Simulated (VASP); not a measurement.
A run of VASP 6.6.1 is set up as follows.

POSCAR

```
Al2BiSb
1.0
    2.1990962758      1.2696488268      7.2642043416
   -2.1990962758      1.2696488268      7.2642043416
    0.0000000000     -2.5392976536      7.2642043416
Sb Bi Al
1 1 2
Direct
    0.0000026612      0.0000026612      0.0000026612
    0.5005404932      0.5005404932      0.5005404932
    0.6266205953      0.6266205953      0.6266205953
    0.1228362501      0.1228362501      0.1228362501
```

The input INCAR.step1:

```
  PREC = Accurate
  ENCUT = 520
  ISMEAR = 0
  SIGMA = 0.01
  LREAL = F
  LASPH = T
  NELM = 100
  NBANDS = 21
  GGA = PE
  ALGO = Normal
  EDIFF = 1E-4
  LWAVE = T
  LCHARG = F
```

INCAR.step2

```
  PREC = Accurate
  ENCUT = 520
  EDIFF = 1E-6
  ISMEAR = 0
  SIGMA = 0.01
  LREAL = F
  LASPH = T
  NELM = 100
  ALGO = Normal
  ISIF = 2
  LWAVE = F
  LCHARG = F
  METAGGA = R2SCAN
  LMIXTAU = T
  NBANDS = 21
  ISTART = 1
```

File KPOINTS:

```
Automatic mesh
0
Gamma
  8 8 8
```

Potentials or basis: VASP PAW PBE potentials, release 64 (Sb, Bi_d, Al).

The run is started by

```bash
$ cat potpaw_PBE.64/Sb/POTCAR potpaw_PBE.64/Bi_d/POTCAR potpaw_PBE.64/Al/POTCAR > POTCAR
$ cp INCAR.step1 INCAR
$ mpirun -np 1 vasp_std > vasp.out
$ cp INCAR.step2 INCAR
$ mpirun -np 1 vasp_std > vasp.out
```

**Question.** Predict the pressure.

**Answer.** 0.6 GPa.

**Question.** Estimate the band gap on the k mesh.

**Answer.** 0.89 eV.

**Question.** Estimate the largest force.

**Answer.** 0.031 eV/Å.

Stress tensor (GPa, compression positive):
```
0.91 0.00 0.00
0.00 0.91 0.00
0.00 0.00 0.05
```

Caveat: the cell differs from its parent crystal (epitaxial xy strain -0.8%); the PAW data sets were made with another functional, which shifts forces and pressure a little; spin-orbit coupling is left out, which moves the levels of the heavy elements. A k mesh can miss the band edges.

Run time: the r2SCAN single point behind this (4 atoms in its input) took 13 min (wall time) on one MPI rank of Intel Xeon 6975P-C (Granite Rapids). The host was shared with other jobs, which can slow a run.
